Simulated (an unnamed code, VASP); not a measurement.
# Ag in VASP and in the unnamed code

Contents of POSCAR:

```
Ag
1.0
   -1.6556540000      1.6556540000      1.9040021000
    1.6556540000     -1.6556540000      1.9040021000
    1.6556540000      1.6556540000     -1.9040021000
Ag
1
Direct
    0.0000000000      0.0000000000      0.0000000000
```

Contents of INCAR.step1:

```
  PREC = Accurate
  ENCUT = 520
  ISMEAR = 0
  SIGMA = 0.15
  LREAL = F
  LASPH = T
  NELM = 80
  NBANDS = 12
  GGA = PE
  ALGO = Normal
  EDIFF = 1E-4
  LWAVE = T
  LCHARG = F
```

INCAR.step2

```
  PREC = Accurate
  ENCUT = 520
  EDIFF = 1E-6
  ISMEAR = 0
  SIGMA = 0.15
  LREAL = F
  LASPH = T
  NELM = 80
  ALGO = Normal
  ISIF = 2
  LWAVE = F
  LCHARG = F
  METAGGA = R2SCAN
  LMIXTAU = T
  NBANDS = 12
  ISTART = 1
```

Contents of KPOINTS:

```
Automatic mesh
0
Gamma
  20 20 20
```

Input for the unnamed code:

```yaml
crystal:
  lattice:
    - [-1.655654, 1.655654, 1.9040021]
    - [1.655654, -1.655654, 1.9040021]
    - [1.655654, 1.655654, -1.9040021]
  atoms:
    - { symbol: Ag, position: [0.0, 0.0, 0.0] }
basis:
  ecutwfc: 500
kpoints:
  mp_grid: { grid: [20, 20, 20] }
hamiltonian:
  xc: r2scan
scf:
  occupations: { method: gaussian, width: 0.15 }
output:
  forces: true
  stress: true
  eigenvalues: true
```

Change from the starting cell: strain +0.1500 x Voigt [0, 0, 1, 0, 0, 0], atoms carried along.

Alike in both runs: task single point; functional r2SCAN; k mesh 20 × 20 × 20; occupations gaussian, width 0.15 eV; no spin polarisation.

|  | VASP | unnamed code |
| --- | --- | --- |
| version | VASP 6.6.1 | unnamed code |
| potentials or method | VASP PAW PBE potentials, release 64 (Ag) | scalar-relativistic, plane waves, PAW |
| plane-wave cutoff (eV) | 520 | 500 |
| valence electrons in the cell | 11 | 19 |

```csv
,VASP,unnamed code,unnamed code less VASP
gap on the k mesh at the Fermi level (eV),none,none,-
pressure (GPa),-11.0,-11.0,+0.03
"traceless stress, the component that is largest in VASP (GPa)",0.59,0.58,-0.015
```

VASP's potentials were made for PBE, not for r2SCAN. A gap of «none» marks a metal or a gap that the smearing closes. The functional is the same, so the differences come from potentials, cutoffs and numerics. VASP's potentials hold 11 valence electrons a cell and the unnamed code's 19, so a difference there can come from the potentials and not from the codes.

Cost of the runs:

|  | VASP | unnamed code |
| --- | --- | --- |
| wall time | not given | 30 s |
| run on | 1 core | 1 thread |
| processor | Intel Xeon 6975P-C (Granite Rapids) | Intel Xeon at 2.5 GHz (Skylake/Cascade Lake) |
| launch command | `mpirun -np 1 vasp_std > vasp.out` | `dft run input.yaml --threads 1 --pin off --max-ram 2560MiB --backend cpu --events-out ev --progress --plain --runs-dir out` |

Each time is that of a single run on a host shared with other jobs, which can slow it. A run may also have computed things that aren't shown. The unnamed code was a development build.
